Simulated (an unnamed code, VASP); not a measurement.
# One calculation of ZnSe, two programs

```xyz
2
Lattice="4.2030 0.0000 0.0000 -2.1015 3.6399 0.0000 0.0000 0.0000 28.0000" Properties=species:S:1:pos:R:3 pbc="T T T"
Zn    0.0000    2.4266   14.5000
Se    2.1015    1.2133   13.5000
```

Alike in both runs: task single point; functional PBE; dispersion D3(BJ); k mesh 9 × 9 × 1; occupations gaussian, width 0.02 eV; no spin polarisation.

|  | VASP | unnamed code |
| --- | --- | --- |
| version | VASP 6.6.1 | unnamed code |
| potentials or method | VASP PAW PBE potentials, release 64 (Zn, Se), cutoff 400 eV | scalar-relativistic, plane waves, PAW |
| valence electrons in the cell | 18 | 28 |

The unnamed code gave:

```
gap on the k mesh at the Fermi level (eV) : 1.42
least direct gap on the mesh (eV)         : 1.42
rms of the force components (eV/Å)        : 1.039
```

Which values does VASP return?

gap on the k mesh at the Fermi level (eV): 1.41; least direct gap on the mesh (eV): 1.41; rms of the force components (eV/Å): 1.037.

Atom by atom the forces differ by 0.002 eV/Å (rms over components). VASP's potentials hold 18 valence electrons a cell and the unnamed code's 28, so a difference there can come from the potentials and not from the codes.

Run times:

- unnamed code: 11 s of wall time on 1 thread of an Arm Neoverse V1, started by `dft run input.yaml --threads 1 --pin off --max-ram 3072MiB --backend cpu --events-out ev --progress --plain --runs-dir out`.

Each run was timed once on a shared host, so it is rough. A time includes anything else that the run computed. The unnamed code was a development build. These times show the scale of the cost.
